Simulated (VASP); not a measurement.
# CO (P2_12_12_1) in VASP: single point with LDA

Aim: the single point of CO with LDA.

All numbers are computed with VASP 6.6.1; they aren't measurements. Logs are shortened: lines on timing, memory, paths and dates and some standing lists are left out, and cuts for length are marked.

## (1) The cell of the first run

The structure is orthorhombic, space group P2_12_12_1 (No. 19). The conventional cell has a = 4.171 Å, b = 6.299 Å, c = 7.949 Å, α = 90.00°, β = 90.00°, γ = 90.00°. Within 1.5 Å of C (site symmetry 1) lie 1 O at 1.14 Å. O (site symmetry 1) has 1 C at 1.14 Å within 1.5 Å.

## (2) Single point, LDA

INCAR reads:

```
PREC = Accurate ; ENCUT = 600
EDIFF = 1E-6 ; ISMEAR = 0
SIGMA = 0.01 ; LREAL = F
LASPH = T ; NELM = 120
ALGO = Normal ; ISIF = 2
LWAVE = F ; LCHARG = F
GGA = CA ; NBANDS = 30
GGA_COMPAT = F
```

KPOINTS reads:

```
regular mesh
0
Gamma
  4 3 2
```

POSCAR reads:

```
CO
1.0
    4.1711480000      0.0000000000      0.0000000000
    0.0000000000      6.2988290000      0.0000000000
    0.0000000000      0.0000000000      7.9488460000
C O
4 4
Direct
    0.5479370000      0.4962930000      0.6023320000
    0.0479370000      0.0037070000      0.3976680000
    0.4520630000      0.9962930000      0.8976680000
    0.9520630000      0.5037070000      0.1023320000
    0.9392500000      0.9682700000      0.5267160000
    0.4392500000      0.5317300000      0.4732840000
    0.0607500000      0.4682700000      0.9732840000
    0.5607500000      0.0317300000      0.0267160000
```

Potentials or basis: VASP PAW LDA potentials, release 64 (C, O).

Launch:

```console
> cat potpaw_LDA.64/C/POTCAR potpaw_LDA.64/O/POTCAR > POTCAR
> mpirun -np 1 vasp_std > vasp.out
```

OUTCAR:

```text
PREC = Accurate
   ENCUT = 600
   EDIFF = 1E-6
   ISMEAR = 0
   LREAL = F
   LASPH = T
   NELM = 120
   ISIF = 2
   GGA = CA

 ion  position               nearest neighbor table
   1  0.548  0.496  0.602-   6 1.14
   2  0.048  0.004  0.398-   5 1.14
   3  0.452  0.996  0.898-   8 1.14
   4  0.952  0.504  0.102-   7 1.14
   5  0.939  0.968  0.527-   2 1.14
   6  0.439  0.532  0.473-   1 1.14
   7  0.061  0.468  0.973-   4 1.14
   8  0.561  0.032  0.027-   3 1.14

  LATTYP: Found a simple orthorhombic cell.
 ALAT       =     4.1711480000
 B/A-ratio  =     1.5100948228
 C/A-ratio  =     1.9056734501

  Lattice vectors:

 A1 = (   4.1711480000,   0.0000000000,   0.0000000000)
 A2 = (   0.0000000000,   6.2988290000,   0.0000000000)
 A3 = (   0.0000000000,   0.0000000000,   7.9488460000)

Analysis of symmetry for initial positions (statically):
=====================================================================
 Subroutine PRICEL returns:
 Original cell was already a primitive cell.

 Routine SETGRP: Setting up the symmetry group for a
 simple orthorhombic supercell.

 Subroutine GETGRP returns: Found  4 space group operations
 (whereof  1 operations were pure point group operations)
 out of a pool of  8 trial point group operations.

The static configuration has the point symmetry C_1 .
 The point group associated with its full space group is D_2 .

Analysis of symmetry for dynamics (positions and initial velocities):
=====================================================================
 Subroutine PRICEL returns:
 Original cell was already a primitive cell.

 Routine SETGRP: Setting up the symmetry group for a
 simple orthorhombic supercell.

 Subroutine GETGRP returns: Found  4 space group operations
 (whereof  1 operations were pure point group operations)
 out of a pool of  8 trial point group operations.

The dynamic configuration has the point symmetry C_1 .
 The point group associated with its full space group is D_2 .

 Subroutine INISYM returns: Found  4 space group operations
 (whereof  1 operations are pure point group operations),
 and found     1 'primitive' translations

----------------------------------------------------------------------------------------

                                     Primitive cell

  volume of cell :     208.8428

  direct lattice vectors                    reciprocal lattice vectors
     4.171148000  0.000000000  0.000000000     0.239742153  0.000000000  0.000000000
     0.000000000  6.298829000  0.000000000     0.000000000  0.158759668  0.000000000
     0.000000000  0.000000000  7.948846000     0.000000000  0.000000000  0.125804425

  length of vectors
     4.171148000  6.298829000  7.948846000     0.239742153  0.158759668  0.125804425

  position of ions in fractional coordinates (direct lattice)
     0.547937000  0.496293000  0.602332000
     0.047937000  0.003707000  0.397668000
     0.452063000  0.996293000  0.897668000
     0.952063000  0.503707000  0.102332000
     0.939250000  0.968270000  0.526716000
     0.439250000  0.531730000  0.473284000
     0.060750000  0.468270000  0.973284000
     0.560750000  0.031730000  0.026716000

  ion indices of the primitive-cell ions
   primitive index   ion index
                 1           1
                 2           2
                 3           3
                 4           4
                 5           5
                 6           6
                 7           7
                 8           8

----------------------------------------------------------------------------------------

 KPOINTS: regular mesh

Automatic generation of k-mesh.
 Grid dimensions read from file:
 generate k-points for:    4    3    2

 Generating k-lattice:

  Cartesian coordinates                     Fractional coordinates (reciprocal lattice)
     0.059935538  0.000000000  0.000000000     0.250000000  0.000000000  0.000000000
     0.000000000  0.052919889  0.000000000     0.000000000  0.333333333  0.000000000
     0.000000000  0.000000000  0.062902212     0.000000000  0.000000000  0.500000000

  Length of vectors
     0.059935538  0.052919889  0.062902212

  Shift w.r.t. Gamma in fractional coordinates (k-lattice)
     0.000000000  0.000000000  0.000000000

 Subroutine IBZKPT returns following result:
 ===========================================

 Found     12 irreducible k-points:

 Following reciprocal coordinates:
            Coordinates               Weight
  0.000000  0.000000  0.000000      1.000000
  0.250000  0.000000  0.000000      2.000000
  0.500000  0.000000  0.000000      1.000000
  0.000000  0.333333  0.000000      2.000000
  0.250000  0.333333  0.000000      4.000000
  0.500000  0.333333  0.000000      2.000000
  0.000000  0.000000  0.500000      1.000000
  0.250000  0.000000  0.500000      2.000000
  0.500000  0.000000  0.500000      1.000000
  0.000000  0.333333  0.500000      2.000000
  0.250000  0.333333  0.500000      4.000000
  0.500000  0.333333  0.500000      2.000000
   k-points           NKPTS =     12   k-points in BZ     NKDIM =     12   number of bands    NBANDS=     30
   number of dos      NEDOS =    301   number of ions     NIONS =      8
   total plane-waves  NPLWV = 115200
   dimension x,y,z NGX =    36 NGY =   50 NGZ =   64
   dimension x,y,z NGXF=    72 NGYF=  100 NGZF=  128
   ions per type =               4   4
   NGX,Y,Z   is equivalent  to a cutoff of  14.35, 13.20, 13.39 a.u.
   NGXF,Y,Z  is equivalent  to a cutoff of  28.70, 26.39, 26.77 a.u.
 SYSTEM =  unknown system
   PREC   = accura    normal or accurate (medium, high low for compatibility)
   ISTART =      0    job   : 0-new  1-cont  2-samecut
   ICHARG =      2    charge: 1-file 2-atom 10-const
   ISPIN  =      1    spin polarized calculation?
   LNONCOLLINEAR =      F non collinear calculations
   LSORBIT =      F    spin-orbit coupling
   LASPH  =      T    aspherical Exc in radial PAW
   ENCUT  =  600.0 eV  44.10 Ry    6.64 a.u.   8.33 12.58 15.88*2*pi/ulx,y,z
   NELM   =    120;   NELMIN=  2; NELMDL= -5     # of ELM steps
   EDIFF  = 0.1E-05   stopping-criterion for ELM
   LREAL  =      F    real-space projection
   EDIFFG = 0.1E-04   stopping-criterion for IOM
   NSW    =      0    number of steps for IOM
   IBRION =     -1    ionic relax: 0-MD 1-quasi-New 2-CG
   NFREE  =      0    steps in history (QN), initial steepest desc. (CG)
   ISIF   =      2    stress and relaxation
   ISYM   =      2    0-nonsym 1-usesym 2-fastsym
   POTIM  = 0.5000    time-step for ionic-motion
   TEBEG  =    0.0;   TEEND  =   0.0 temperature during run
   PSTRESS=    0.0 pullay stress
   NELECT =      40.0000    total number of electrons
   NUPDOWN=      -1.0000    fix difference up-down
   EMIN   =  10.00;   EMAX   =-10.00  energy-range for DOS
   EFERMI =   0.00;   METHOD = LEGACY
   ISMEAR =     0;   SIGMA  =   0.01  broadening in eV -4-tet -1-fermi 0-gaus
   EFERMI_NEDOS =   21; number of points for ismear=-14 and -15
   IALGO  =     38    algorithm
   IMIX   =      4    mixing-type and parameters
     AMIX     =   0.40;   BMIX     =  1.00
     AMIX_MAG =   1.60;   BMIX_MAG =  1.00
  volume/ion in A,a.u.               =      26.11       176.17
  Fermi-wavevector in a.u.,A,eV,Ry     =   0.943673  1.783284 12.116250  0.890519
  Thomas-Fermi vector in A             =   2.071404
   LORBIT       =      0    0 simple, 1 ext, 2 COOP (PROOUT), +10 PAW based schemes
   GGA     = CA    functional components
   LHFCALC =     F    Hartree Fock is set to
   AEXX    =    0.0000 exact exchange contribution
   IVDW    =     0    specifies the selected vdW correction
   LEPSILON=     F    determine dielectric tensor
   LRPA    =     F    only Hartree local field effects (RPA)
 non-spin polarized calculation
 Gauss-broadening in eV      SIGMA  =   0.01
  energy-cutoff  :      600.00
  volume of cell :      208.84
 maximum number of plane-waves:      6996
 NGX is ok and might be reduce to    36

 number of electron      40.0000009 magnetization

 Free energy of the ion-electron system (eV)
  ---------------------------------------------------
  ext. energy  EPLUGINS =         0.00000000
  ---------------------------------------------------
  free energy    TOTEN  =       -62.58025323 eV

  energy without entropy =      -62.58025323  energy(sigma->0) =      -62.58025323

 E-fermi :  -5.7490     XC(G=0):  -6.4549

 val. band max:       -5.8711210035   @ k =   0.5000   0.0000   0.0000
 cond. band min:      -0.1673292699   @ k =   0.0000   0.0000   0.0000
 fundamental gap:      5.7037917336
 Fermi energy:        -5.7489620007

 k-point     1 :       0.0000    0.0000    0.0000
  band No.  band energies     occupation
      1     -26.2273      2.00000
      2     -26.2197      2.00000
      3     -26.1813      2.00000
      4     -26.1762      2.00000
      5     -11.2540      2.00000
      6     -11.1064      2.00000
[... 22 lines left out ...]
     29       3.4032      0.00000
     30       3.8476      0.00000

 k-point     2 :       0.2500    0.0000    0.0000
  band No.  band energies     occupation
      1     -26.2168      2.00000
      2     -26.2107      2.00000
      3     -26.1839      2.00000
      4     -26.1803      2.00000
      5     -11.2144      2.00000
      6     -11.1027      2.00000
[... 22 lines left out ...]
     29       3.6017      0.00000
     30       4.3383      0.00000

 k-point     3 :       0.5000    0.0000    0.0000
  band No.  band energies     occupation
      1     -26.1961      2.00000
      2     -26.1961      2.00000
      3     -26.1933      2.00000
      4     -26.1933      2.00000
      5     -11.1269      2.00000
      6     -11.1269      2.00000
[... 286 lines left out ...]
     29       4.1435      0.00000
     30       4.1435      0.00000

 k-point    12 :       0.5000    0.3333    0.5000
  band No.  band energies     occupation
      1     -26.1948      2.00000
      2     -26.1948      2.00000
      3     -26.1945      2.00000
      4     -26.1945      2.00000
      5     -11.1033      2.00000
      6     -11.1033      2.00000
[... 22 lines left out ...]
     29       4.7338      0.00000
     30       4.7338      0.00000

------------------------ aborting loop because EDIFF is reached ----------------------------------------

  FORCE on cell =-STRESS in cart. coord.  units (eV):
  Direction    XX          YY          ZZ          XY          YZ          ZX
  --------------------------------------------------------------------------------------
  -------------------------------------------------------------------------------------
  Total       -1.4742658     -1.1168318     -4.4877576      0.0000000      0.0000000      0.0000000
  in kB      -11.3101115     -8.5679879    -34.4286883      0.0000000      0.0000000      0.0000000
  external PRESSURE =     -18.1022625 kB  Pullay stress =       0.0000000 kB

 VOLUME and BASIS-vectors are now :
 -----------------------------------------------------------------------------
  energy-cutoff  :      600.00
  volume of cell :      208.84
      direct lattice vectors                 reciprocal lattice vectors
     4.171148000  0.000000000  0.000000000     0.239742153  0.000000000  0.000000000
     0.000000000  6.298829000  0.000000000     0.000000000  0.158759668  0.000000000
     0.000000000  0.000000000  7.948846000     0.000000000  0.000000000  0.125804425

 POSITION                                       TOTAL-FORCE (eV/Angst)
 -----------------------------------------------------------------------------------
      2.28553      3.12606      4.78784        -0.354330      0.181717     -0.830352
      0.19995      0.02335      3.16100        -0.354330     -0.181717      0.830352
      1.88562      6.27548      7.13542         0.354330      0.181717      0.830352
      3.97120      3.17276      0.81342         0.354330     -0.181717     -0.830352
      3.91775      6.09897      4.18678         0.346855      0.174158     -0.853029
      1.83218      3.34928      3.76206         0.346855     -0.174158      0.853029
      0.25340      2.94955      7.73648        -0.346855      0.174158      0.853029
      2.33897      0.19986      0.21236        -0.346855     -0.174158     -0.853029
 -----------------------------------------------------------------------------------
    total drift:                               -0.000000      0.000000      0.000000

  FREE ENERGIE OF THE ION-ELECTRON SYSTEM (eV)
  ---------------------------------------------------
  free  energy   TOTEN  =       -62.5802532280 eV

  energy  without entropy=      -62.5802532280  energy(sigma->0) =      -62.58025323
```

Run time: 87 s. Hardware: 1 thread of Intel Xeon 8481C, shared host; peak memory 0.28 GiB.

Results:

```
Free energy            : -62.5803 eV
Pressure               : -1.8 GPa
Largest force          : 0.937 eV/Å
Band gap on the k mesh : 5.70 eV (least direct gap 5.81 eV)
```

Forces in eV/Å, atoms in the order of the input:
```
C   -0.354  0.182 -0.830
C   -0.354 -0.182  0.830
C    0.354  0.182  0.830
C    0.354 -0.182 -0.830
O    0.347  0.174 -0.853
O    0.347 -0.174  0.853
O   -0.347  0.174  0.853
O   -0.347 -0.174 -0.853
```

Stress tensor (GPa, compression positive):
```
-1.13  0.00  0.00
 0.00 -0.86  0.00
 0.00  0.00 -3.44
```

A k mesh can miss the band edges.
